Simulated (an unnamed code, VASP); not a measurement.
# One calculation of Al2Cu, two programs

The input POSCAR:

```
Al2Cu
1.0
   -2.0273575169      2.2300932686      2.8669875134
    2.0273575169     -2.2300932686      2.8669875134
    2.0273575169      2.2300932686     -2.8669875134
Al Cu
2 1
Direct
    0.7500000000      0.2500000000      0.5000000000
    0.2500000000      0.7500000000      0.5000000000
    0.5000000000      0.5000000000      0.0000000000
```

INCAR.step1

```
SYSTEM = Al2Cu
  ALGO = Normal
  EDIFF = 1E-4
  ENCUT = 520
  GGA = PE
  ISMEAR = 0
  LASPH = .True.
  LCHARG = .False.
  LREAL = .False.
  LWAVE = .True.
  NBANDS = 16
  NELM = 100
  PREC = Accurate
  SIGMA = 0.15
```

Contents of INCAR.step2:

```
SYSTEM = Al2Cu
  ALGO = Normal
  EDIFF = 1E-6
  ENCUT = 520
  ISIF = 2
  ISMEAR = 0
  ISTART = 1
  LASPH = .True.
  LCHARG = .False.
  LMIXTAU = .True.
  LREAL = .False.
  LWAVE = .False.
  METAGGA = R2SCAN
  NBANDS = 16
  NELM = 100
  PREC = Accurate
  SIGMA = 0.15
```

Contents of KPOINTS:

```
k-points
0
Gamma
  16 16 16
  0 0 0
```

Input for the unnamed code:

```yaml
crystal:
  lattice:
    - [-2.0273575169, 2.2300932686, 2.8669875134]
    - [2.0273575169, -2.2300932686, 2.8669875134]
    - [2.0273575169, 2.2300932686, -2.8669875134]
  atoms:
    - { symbol: Al, position: [0.75, 0.25, 0.5] }
    - { symbol: Al, position: [0.25, 0.75, 0.5] }
    - { symbol: Cu, position: [0.5, 0.5, 0.0] }
basis:
  ecutwfc: 500
kpoints:
  mp_grid: { grid: [16, 16, 16] }
hamiltonian:
  xc: r2scan
scf:
  occupations: { method: gaussian, width: 0.15 }
output:
  forces: true
  stress: true
  eigenvalues: true
```

Change from the starting cell: strain +0.1000 x Voigt [0, 1, 0, 0, 0, 0], atoms carried along.

Alike in both runs: task single point; functional r2SCAN; k mesh 16 × 16 × 16; occupations gaussian, width 0.15 eV; no spin polarisation.

|  | VASP | unnamed code |
| --- | --- | --- |
| version | VASP 6.6.1 | unnamed code |
| potentials or method | VASP PAW PBE potentials, release 64 (Al, Cu) | scalar-relativistic, plane waves, PAW |
| plane-wave cutoff (eV) | 520 | 500 |
| valence electrons in the cell | 17 | 25 |

The unnamed code gave:

| Quantity | Value |
| --- | --- |
| gap on the k mesh at the Fermi level (eV) | none |
| pressure (GPa) | -7.3 |
| traceless stress, the component that is largest in VASP (GPa) | -8.20 |
| rms of the force components (eV/Å) | 0.122 |

Q: What did VASP give for the same quantities?

A: gap on the k mesh at the Fermi level (eV): none; pressure (GPa): -7.4; traceless stress, the component that is largest in VASP (GPa): -8.12; rms of the force components (eV/Å): 0.124.

VASP's potentials were made for PBE, not for r2SCAN. Atom by atom the forces differ by 0.002 eV/Å (rms over components). A gap of «none» marks a metal or a gap that the smearing closes. VASP's potentials hold 17 valence electrons a cell and the unnamed code's 25, so a difference there can come from the potentials and not from the codes.

How long it took:

|  | unnamed code | VASP |
| --- | --- | --- |
| wall time | 49 s | not given |
| run on | 1 thread | 1 core |
| processor | Intel Xeon at 2.7 GHz | Intel Xeon Platinum 8375C (Ice Lake) |
| launch command | `dft run input.yaml --threads 1 --pin off --max-ram 2560MiB --backend cpu --events-out ev --progress --plain --runs-dir out` | `mpirun -np 1 vasp_std > vasp.out` |

Each run was timed once on a host shared with other jobs, which can slow it. A run may also have computed things that aren't shown. The unnamed code was a development build. These times show the scale of the cost.
